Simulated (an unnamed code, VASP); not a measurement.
# Cs2SnI6 in VASP and in the unnamed code

```
Cs Sn I
1.0
     0.00000    5.81500    5.81500
     5.81500    0.00000    5.81500
     5.81500    5.81500    0.00000
Cs Sn I
2 1 6
Direct
  0.25000 0.25000 0.25000
  0.75000 0.75000 0.75000
  0.00000 0.00000 0.00000
  0.75125 0.24875 0.24875
  0.24875 0.75125 0.24875
  0.24875 0.75125 0.75125
  0.75125 0.24875 0.75125
  0.24875 0.24875 0.75125
  0.75125 0.75125 0.24875
```

Alike in both runs: task electric field gradients; functional r2SCAN; k mesh 5 × 5 × 5; occupations fermi-dirac, width 0.02 eV; no spin polarisation.

```csv
,VASP,unnamed code
version,VASP 6.6.1,unnamed code
potentials or method,"VASP PAW PBE potentials, release 64 (Cs_sv, Sn_d, I)","plane-wave PAW, scalar-relativistic"
plane-wave cutoff (eV),440,500
valence electrons in the cell,74,134
```

```csv
,VASP,unnamed code,unnamed code less VASP
pressure (GPa),0.4,0.4,-0.01
rms of the force components (eV/Å),0.068,0.069,+0.0014
size of Vzz on the site where it differs most (V/Å²),556.6,573.0,+16.40
```

VASP's potentials were made for PBE, not for r2SCAN. Atom by atom the forces differ by 0.001 eV/Å (rms over components). VASP's potentials hold 74 valence electrons a cell and the unnamed code's 134, so a difference there can come from the potentials and not from the codes.

Neither program's run includes spin-orbit coupling.

Run times:

|  | VASP | unnamed code |
| --- | --- | --- |
| wall time | not given | 20 s |
| run on | 1 core | 4 threads |
| processor | Intel Xeon 6975P-C (Granite Rapids) | Arm Neoverse V1 |
| launch command | `mpirun -np 1 vasp_std > vasp.out` | `dft run input.yaml --threads 4 --pin off --max-ram 8192MiB --backend cpu --events-out ev --progress --plain --runs-dir out` |

Each run was timed once on a host shared with other jobs, which can slow it. A time includes anything else that the run computed. The unnamed code was a development build.
